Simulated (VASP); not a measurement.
# KBr (Fm-3m) in VASP: further runs

Runs on KBr. Level: PBEsol. Tasks: single point.

Program: VASP 6.6.1. These are calculated values, not measurements. Logs are shortened: lines on timing, memory, paths and dates and some standing lists are left out, and cuts for length are marked.

## Step 1: The cell of the first run

The structure is cubic, space group Fm-3m (No. 225). Conventional cell: a = 6.550 Å, b = 6.550 Å, c = 6.550 Å, α = 90.00°, β = 90.00°, γ = 90.00°. Within 4.3 Å of K (site symmetry m-3m) lie 6 Br at 3.28 Å. Br (site symmetry m-3m) has 6 K at 3.28 Å within 4.3 Å.

## Step 2: Single point, PBEsol (35.13 Å³/atom)

File INCAR:

```
PREC = Accurate ; ENCUT = 500
EDIFF = 1E-6 ; ISMEAR = 0
SIGMA = 0.05 ; LREAL = False
LASPH = True ; NELM = 120
ALGO = Normal ; ISIF = 2
LWAVE = False ; LCHARG = False
GGA = PS ; NBANDS = 15
GGA_COMPAT = False
```

File KPOINTS:

```
regular mesh
0
Gamma
  10 10 10
```

File POSCAR:

```
KBr
1.0
    0.0000000000      3.2750495367      3.2750495367
    3.2750495367      0.0000000000      3.2750495367
    3.2750495367      3.2750495367      0.0000000000
K Br
1 1
Direct
    0.0000000000      0.0000000000      0.0000000000
    0.5000000000      0.5000000000      0.5000000000
```

Potentials or basis: VASP PAW PBE potentials, release 64 (K_sv, Br).

The run is started by

```sh
cat potpaw_PBE.64/K_sv/POTCAR potpaw_PBE.64/Br/POTCAR > POTCAR
mpirun -np 1 vasp_std > vasp.out
```

OUTCAR:

```text
PREC = Accurate
   ENCUT = 500
   EDIFF = 1E-6
   ISMEAR = 0
   LREAL = False
   LASPH = True
   NELM = 120
   ISIF = 2
   GGA = PS

 ion  position               nearest neighbor table
   1  0.000  0.000  0.000-   2 3.28   2 3.28   2 3.28   2 3.28   2 3.28   2 3.28
   2  0.500  0.500  0.500-   1 3.28   1 3.28   1 3.28   1 3.28   1 3.28   1 3.28

  LATTYP: Found a face centered cubic cell.
 ALAT       =     6.5500990734

  Lattice vectors:

 A1 = (   0.0000000000,   3.2750495367,   3.2750495367)
 A2 = (   3.2750495367,   0.0000000000,   3.2750495367)
 A3 = (   3.2750495367,   3.2750495367,   0.0000000000)

Analysis of symmetry for initial positions (statically):
=====================================================================
 Subroutine PRICEL returns:
 Original cell was already a primitive cell.

 Routine SETGRP: Setting up the symmetry group for a
 face centered cubic supercell.

 Subroutine GETGRP returns: Found 48 space group operations
 (whereof 48 operations were pure point group operations)
 out of a pool of 48 trial point group operations.

The static configuration has the point symmetry O_h .

Analysis of symmetry for dynamics (positions and initial velocities):
=====================================================================
 Subroutine PRICEL returns:
 Original cell was already a primitive cell.

 Routine SETGRP: Setting up the symmetry group for a
 face centered cubic supercell.

 Subroutine GETGRP returns: Found 48 space group operations
 (whereof 48 operations were pure point group operations)
 out of a pool of 48 trial point group operations.

The dynamic configuration has the point symmetry O_h .

 Subroutine INISYM returns: Found 48 space group operations
 (whereof 48 operations are pure point group operations),
 and found     1 'primitive' translations

----------------------------------------------------------------------------------------

                                     Primitive cell

  volume of cell :      70.2560

  direct lattice vectors                    reciprocal lattice vectors
     0.000000000  3.275049537  3.275049537    -0.152669446  0.152669446  0.152669446
     3.275049537  0.000000000  3.275049537     0.152669446 -0.152669446  0.152669446
     3.275049537  3.275049537  0.000000000     0.152669446  0.152669446 -0.152669446

  length of vectors
     4.631619472  4.631619472  4.631619472     0.264431238  0.264431238  0.264431238

  position of ions in fractional coordinates (direct lattice)
     0.000000000  0.000000000  0.000000000
     0.500000000  0.500000000  0.500000000

  ion indices of the primitive-cell ions
   primitive index   ion index
                 1           1
                 2           2

----------------------------------------------------------------------------------------

 KPOINTS: regular mesh

Automatic generation of k-mesh.
 Grid dimensions read from file:
 generate k-points for:   10   10   10

 Generating k-lattice:

  Cartesian coordinates                     Fractional coordinates (reciprocal lattice)
    -0.015266945  0.015266945  0.015266945     0.100000000  0.000000000  0.000000000
     0.015266945 -0.015266945  0.015266945     0.000000000  0.100000000  0.000000000
     0.015266945  0.015266945 -0.015266945     0.000000000  0.000000000  0.100000000

  Length of vectors
     0.026443124  0.026443124  0.026443124

  Shift w.r.t. Gamma in fractional coordinates (k-lattice)
     0.000000000  0.000000000  0.000000000

 Subroutine IBZKPT returns following result:
 ===========================================

 Found     47 irreducible k-points:

 Following reciprocal coordinates:
            Coordinates               Weight
  0.000000  0.000000  0.000000      1.000000
  0.100000  0.000000  0.000000      8.000000
  0.200000  0.000000  0.000000      8.000000
  0.300000  0.000000  0.000000      8.000000
  0.400000  0.000000  0.000000      8.000000
  0.500000  0.000000  0.000000      4.000000
[... 16 lines left out ...]
  0.300000  0.300000  0.000000      6.000000
  0.400000  0.300000  0.000000     24.000000
 [... further k-points ...]
   k-points           NKPTS =     47   k-points in BZ     NKDIM =     47   number of bands    NBANDS=     15
   number of dos      NEDOS =    301   number of ions     NIONS =      2
   total plane-waves  NPLWV =  46656
   dimension x,y,z NGX =    36 NGY =   36 NGZ =   36
   dimension x,y,z NGXF=    72 NGYF=   72 NGZF=   72
   ions per type =               1   1
   NGX,Y,Z   is equivalent  to a cutoff of  12.92, 12.92, 12.92 a.u.
   NGXF,Y,Z  is equivalent  to a cutoff of  25.84, 25.84, 25.84 a.u.
 SYSTEM =  unknown system
   PREC   = accura    normal or accurate (medium, high low for compatibility)
   ISTART =      0    job   : 0-new  1-cont  2-samecut
   ICHARG =      2    charge: 1-file 2-atom 10-const
   ISPIN  =      1    spin polarized calculation?
   LNONCOLLINEAR =      F non collinear calculations
   LSORBIT =      F    spin-orbit coupling
   LASPH  =      T    aspherical Exc in radial PAW
   ENCUT  =  500.0 eV  36.75 Ry    6.06 a.u.   8.44  8.44  8.44*2*pi/ulx,y,z
   NELM   =    120;   NELMIN=  2; NELMDL= -5     # of ELM steps
   EDIFF  = 0.1E-05   stopping-criterion for ELM
   LREAL  =      F    real-space projection
   EDIFFG = 0.1E-04   stopping-criterion for IOM
   NSW    =      0    number of steps for IOM
   IBRION =     -1    ionic relax: 0-MD 1-quasi-New 2-CG
   NFREE  =      0    steps in history (QN), initial steepest desc. (CG)
   ISIF   =      2    stress and relaxation
   ISYM   =      2    0-nonsym 1-usesym 2-fastsym
   POTIM  = 0.5000    time-step for ionic-motion
   TEBEG  =    0.0;   TEEND  =   0.0 temperature during run
   PSTRESS=    0.0 pullay stress
   NELECT =      16.0000    total number of electrons
   NUPDOWN=      -1.0000    fix difference up-down
   EMIN   =  10.00;   EMAX   =-10.00  energy-range for DOS
   EFERMI =   0.00;   METHOD = LEGACY
   ISMEAR =     0;   SIGMA  =   0.05  broadening in eV -4-tet -1-fermi 0-gaus
   EFERMI_NEDOS =   21; number of points for ismear=-14 and -15
   IALGO  =     38    algorithm
   IMIX   =      4    mixing-type and parameters
     AMIX     =   0.40;   BMIX     =  1.00
     AMIX_MAG =   1.60;   BMIX_MAG =  1.00
  volume/ion in A,a.u.               =      35.13       237.06
  Fermi-wavevector in a.u.,A,eV,Ry     =   0.999740  1.889234 13.598745  0.999480
  Thomas-Fermi vector in A             =   2.132050
   LORBIT       =      0    0 simple, 1 ext, 2 COOP (PROOUT), +10 PAW based schemes
   GGA     = PS    functional components
   LHFCALC =     F    Hartree Fock is set to
   AEXX    =    0.0000 exact exchange contribution
   IVDW    =     0    specifies the selected vdW correction
   LEPSILON=     F    determine dielectric tensor
   LRPA    =     F    only Hartree local field effects (RPA)
 non-spin polarized calculation
 Gauss-broadening in eV      SIGMA  =   0.05
  energy-cutoff  :      500.00
  volume of cell :       70.26
 maximum number of plane-waves:      1807
 NGX is ok and might be reduce to    36

 number of electron      15.9999999 magnetization

 Free energy of the ion-electron system (eV)
  ---------------------------------------------------
  ext. energy  EPLUGINS =         0.00000000
  ---------------------------------------------------
  free energy    TOTEN  =        -6.45981830 eV

  energy without entropy =       -6.45981830  energy(sigma->0) =       -6.45981830

 E-fermi :  -1.5160     XC(G=0):  -7.6415

 val. band max:       -1.7359949094   @ k =   0.0000   0.0000   0.0000
 cond. band min:       2.5986823564   @ k =   0.0000   0.0000   0.0000
 fundamental gap:      4.3346772658
 Fermi energy:        -1.5159508713

 k-point     1 :       0.0000    0.0000    0.0000
  band No.  band energies     occupation
      1     -29.3005      2.00000
      2     -14.0712      2.00000
      3     -12.8452      2.00000
      4     -12.8452      2.00000
      5     -12.8452      2.00000
      6      -1.7360      2.00000
      7      -1.7360      2.00000
      8      -1.7360      2.00000
      9       2.5987      0.00000
     10       5.7930      0.00000
     11       5.7930      0.00000
     12       5.7930      0.00000
     13       6.6470      0.00000
     14       6.6470      0.00000
     15       9.7086      0.00000

 k-point     2 :       0.1000    0.0000    0.0000
  band No.  band energies     occupation
      1     -29.2999      2.00000
      2     -14.0898      2.00000
      3     -12.8457      2.00000
      4     -12.8457      2.00000
      5     -12.8194      2.00000
      6      -1.8971      2.00000
      7      -1.7733      2.00000
      8      -1.7733      2.00000
      9       2.8682      0.00000
     10       5.7122      0.00000
     11       5.9163      0.00000
     12       5.9163      0.00000
     13       6.7842      0.00000
     14       6.7842      0.00000
     15      10.1007      0.00000

 k-point     3 :       0.2000    0.0000    0.0000
  band No.  band energies     occupation
      1     -29.2982      2.00000
      2     -14.1355      2.00000
      3     -12.8473      2.00000
      4     -12.8473      2.00000
      5     -12.7548      2.00000
      6      -2.2603      2.00000
      7      -1.8676      2.00000
      8      -1.8676      2.00000
      9       3.5184      0.00000
     10       5.6285      0.00000
     11       6.2682      0.00000
     12       6.2682      0.00000
     13       7.1780      0.00000
     14       7.1780      0.00000
     15      10.8591      0.00000
[... 343 lines left out ...]
 k-point    23 :       0.3000    0.3000    0.0000
  band No.  band energies     occupation
      1     -29.2948      2.00000
      2     -14.0896      2.00000
      3     -12.8719      2.00000
      4     -12.8719      2.00000
      5     -12.7880      2.00000
      6      -2.5799      2.00000
      7      -1.9508      2.00000
      8      -1.9508      2.00000
      9       4.4280      0.00000
     10       4.5123      0.00000
     11       7.2369      0.00000
     12       7.8502      0.00000
     13       7.8502      0.00000
     14       7.9383      0.00000
     15       9.4689      0.00000

 k-point    24 :       0.4000    0.3000    0.0000
  band No.  band energies     occupation
      1     -29.2935      2.00000
      2     -14.0700      2.00000
      3     -12.8823      2.00000
      4     -12.8758      2.00000
      5     -12.8081      2.00000
      6      -2.6207      2.00000
      7      -2.0455      2.00000
      8      -2.0010      2.00000
      9       4.3643      0.00000
     10       5.0259      0.00000
     11       7.4829      0.00000
     12       7.6519      0.00000
     13       8.2905      0.00000
     14       8.4131      0.00000
     15       9.0942      0.00000

 [... further k-points ...]

------------------------ aborting loop because EDIFF is reached ----------------------------------------

  FORCE on cell =-STRESS in cart. coord.  units (eV):
  Direction    XX          YY          ZZ          XY          YZ          ZX
  --------------------------------------------------------------------------------------
  -------------------------------------------------------------------------------------
  Total        0.0234399      0.0234399      0.0234399      0.0000000     -0.0000000      0.0000000
  in kB        0.5345425      0.5345425      0.5345425      0.0000000     -0.0000000      0.0000000
  external PRESSURE =       0.5345425 kB  Pullay stress =       0.0000000 kB

 VOLUME and BASIS-vectors are now :
 -----------------------------------------------------------------------------
  energy-cutoff  :      500.00
  volume of cell :       70.26
      direct lattice vectors                 reciprocal lattice vectors
     0.000000000  3.275049537  3.275049537    -0.152669446  0.152669446  0.152669446
     3.275049537  0.000000000  3.275049537     0.152669446 -0.152669446  0.152669446
     3.275049537  3.275049537  0.000000000     0.152669446  0.152669446 -0.152669446

 POSITION                                       TOTAL-FORCE (eV/Angst)
 -----------------------------------------------------------------------------------
      0.00000      0.00000      0.00000         0.000000      0.000000      0.000000
      3.27505      3.27505      3.27505        -0.000000     -0.000000     -0.000000
 -----------------------------------------------------------------------------------
    total drift:                                0.000000      0.000000      0.000000

  FREE ENERGIE OF THE ION-ELECTRON SYSTEM (eV)
  ---------------------------------------------------
  free  energy   TOTEN  =        -6.4598182990 eV

  energy  without entropy=       -6.4598182990  energy(sigma->0) =       -6.45981830
```

Wall time 40 s (1 thread of Intel Xeon Platinum 8375C at 2.90GHz (Ice Lake), shared host); peak memory 0.22 GiB.

Results:

| Item | Value |
| --- | --- |
| Free energy | -6.4598 eV |
| Pressure | 0.1 GPa |
| Band gap on the k mesh | 4.33 eV |

Caveat: the PAW data sets were made with another functional, which shifts forces and pressure a little. A k mesh can miss the band edges.

## Step 3: Single point, PBEsol (35.91 Å³/atom)

This run uses another cell than the first one, of 35.91 Å³/atom.

File INCAR:

```
SYSTEM = KBr
  ALGO = Normal
  EDIFF = 1E-6
  ENCUT = 500
  GGA = PS
  GGA_COMPAT = .FALSE.
  ISIF = 2
  ISMEAR = 0
  LASPH = .TRUE.
  LCHARG = .TRUE.
  LELF = .TRUE.
  LREAL = .FALSE.
  LVHAR = .TRUE.
  LWAVE = .FALSE.
  NBANDS = 15
  NELM = 120
  PREC = Accurate
  SIGMA = 0.05
```

File KPOINTS:

```
k-points
0
G
  10 10 10
  0 0 0
```

File POSCAR:

```
KBr
1.0
    0.0000000000      3.2990281479      3.2990281479
    3.2990281479      0.0000000000      3.2990281479
    3.2990281479      3.2990281479      0.0000000000
K Br
1 1
Direct
    0.0000000000      0.0000000000      0.0000000000
    0.5000000000      0.5000000000      0.5000000000
```

Potentials or basis: VASP PAW PBE potentials, release 64 (K_sv, Br).

The run is started by

```sh
cat potpaw_PBE.64/K_sv/POTCAR potpaw_PBE.64/Br/POTCAR > POTCAR
mpirun -np 1 vasp_std > vasp.out
```

It took 44 s on 1 thread of Intel Xeon Platinum 8375C at 2.90GHz (Ice Lake), shared host; peak memory 0.22 GiB.

It converged, with:

```yaml
Free_energy: -6.4589 eV
Pressure: -0.3 GPa
Band_gap_on_the_k_mesh: 4.28 eV
```

Levels at points of the mesh, in eV from the valence-band top:
```csv
k point,band 4,band 5,band 6,band 7,band 8,band 9,band 10,band 11,band 12,band 13
"(0.00, 0.00, 0.00)",-11.15,-11.15,0.00,0.00,0.00,4.28,7.53,7.53,7.53,8.37
"(0.50, 0.00, 0.00)",-11.16,-10.92,-1.21,-0.34,-0.34,6.44,8.13,9.73,9.73,9.98
"(0.50, 0.50, 0.00)",-11.19,-11.19,-0.83,-0.29,-0.29,5.74,7.09,9.33,9.35,9.63
```

Caveat: the PAW data sets were made with another functional, which shifts forces and pressure a little.

## Step 4: Single point, PBEsol

This run uses another cell than the first one, of 36.05 Å³/atom.

File INCAR:

```
PREC = Accurate
ENCUT = 500
EDIFF = 1E-6
ISMEAR = 0
SIGMA = 0.05
LREAL = False
LASPH = True
NELM = 120
ALGO = Normal
ISIF = 2
LWAVE = False
LCHARG = True
GGA = PS
LELF = True
LVHAR = True
NBANDS = 15
GGA_COMPAT = False
```

File KPOINTS:

```
Automatic mesh
0
Gamma
  10 10 10
```

File POSCAR:

```
KBr
1.0
    0.0000000000      3.3034386186      3.3034386186
    3.3034386186      0.0000000000      3.3034386186
    3.3034386186      3.3034386186      0.0000000000
K Br
1 1
Direct
    0.0000000000      0.0000000000      0.0000000000
    0.5000000000      0.5000000000      0.5000000000
```

The run is started by

```sh
cat potpaw_PBE.64/K_sv/POTCAR potpaw_PBE.64/Br/POTCAR > POTCAR
mpirun -np 1 vasp_std > vasp.out
```

Wall time 46 s (1 thread of Intel Xeon Platinum 8375C at 2.90GHz (Ice Lake), shared host); peak memory 0.22 GiB.

It converged, with:

| Quantity | Value |
| --- | --- |
| Free energy | -6.4583 eV |
| Pressure | -0.3 GPa |
| Band gap on the k mesh | 4.27 eV |

Levels at points of the mesh, in eV from the valence-band top:
```tsv
k point	band 6	band 7	band 8	band 9	band 10	band 11
(0.00, 0.00, 0.00)	0.00	0.00	0.00	4.27	7.53	7.53
(0.50, 0.00, 0.00)	-1.20	-0.34	-0.34	6.43	8.12	9.72
(0.50, 0.50, 0.00)	-0.83	-0.29	-0.29	5.75	7.08	9.33
```

Caveat: the PAW data sets were made with another functional, which shifts forces and pressure a little. PBEsol gaps usually lie below the measured ones, often by a third to a half.

## Step 5: The runs side by side

```csv
cell,gap on the mesh (eV),pressure (GPa)
"a = 4.632 Å, angles 60.0°, 2 atoms",4.33,0.1
"a = 4.666 Å, angles 60.0°, 2 atoms",4.28,-0.3
"a = 4.672 Å, angles 60.0°, 2 atoms",4.27,-0.3
```

Alike in all rows: task single point; level PBEsol; potentials or basis VASP PAW PBE potentials, release 64 (K_sv, Br); no spin polarisation; k mesh 10 × 10 × 10; cutoff (eV) 500; smearing gaussian 0.05 eV.

Caveats: the PAW data sets were made with another functional, which shifts forces and pressure a little.

Absolute energies hang on the potentials; compare differences alone.
